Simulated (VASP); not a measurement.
Write the native input for VASP 6.6.1 that does the following.

| Property | Result |
| --- | --- |
| Task | single point |
| Functional | PBE |
| Potentials or basis | VASP PAW PBE potentials, release 64 (Ca_sv, F) |
| Cutoff | 520 eV |
| k mesh | 8 × 8 × 8 |
| Occupations | gaussian, width 0.02 eV |
| Spin | no spin polarisation |
| Dipole correction | no |
| Further INCAR settings | ALGO = Normal; EDIFF = 1e-07; NBANDS = 19 |

The structure of CaF2 lies in POSCAR:

```
CaF2
1.0
    0.0000000000      2.7245038125      2.7245038125
    2.6835350625      0.0000000000      2.7245038125
    2.6835350625      2.7245038125      0.0000000000
Ca F
1 2
Direct
    0.0077668479     -0.0077668479     -0.0077668479
    0.2461165760      0.2538834240      0.2538834240
    0.7461165760      0.7538834240      0.7538834240
```

This cell differs from its parent crystal: strained and its atoms moved.

One way to write it, as run:

INCAR

```
PREC = Accurate
ENCUT = 520
EDIFF = 1E-7
ISMEAR = 0
SIGMA = 0.02
LREAL = False
LASPH = True
NELM = 80
ALGO = Normal
ISIF = 2
LWAVE = False
LCHARG = False
GGA = PE
NBANDS = 19
```

KPOINTS

```
regular mesh
0
Gamma
  8 8 8
```

Potentials or basis: VASP PAW PBE potentials, release 64 (Ca_sv, F).

Command:

```console
$ cat potpaw_PBE.64/Ca_sv/POTCAR potpaw_PBE.64/F/POTCAR > POTCAR
$ mpirun -np 1 vasp_std > vasp.out
```

It gave:

```yaml
Pressure: 4.7 GPa
Largest_force: 0.320 eV/Å
Band_gap_on_the_k_mesh: 7.35 eV (least direct gap 7.60 eV)
```

Caveat: the cell differs from its parent crystal (strained and its atoms moved); the cell stands under pressure.

It took 25 s on 1 thread of AMD EPYC 9R45 96-Core Processor (Zen 5) (shared host), peak memory 0.16 GiB.
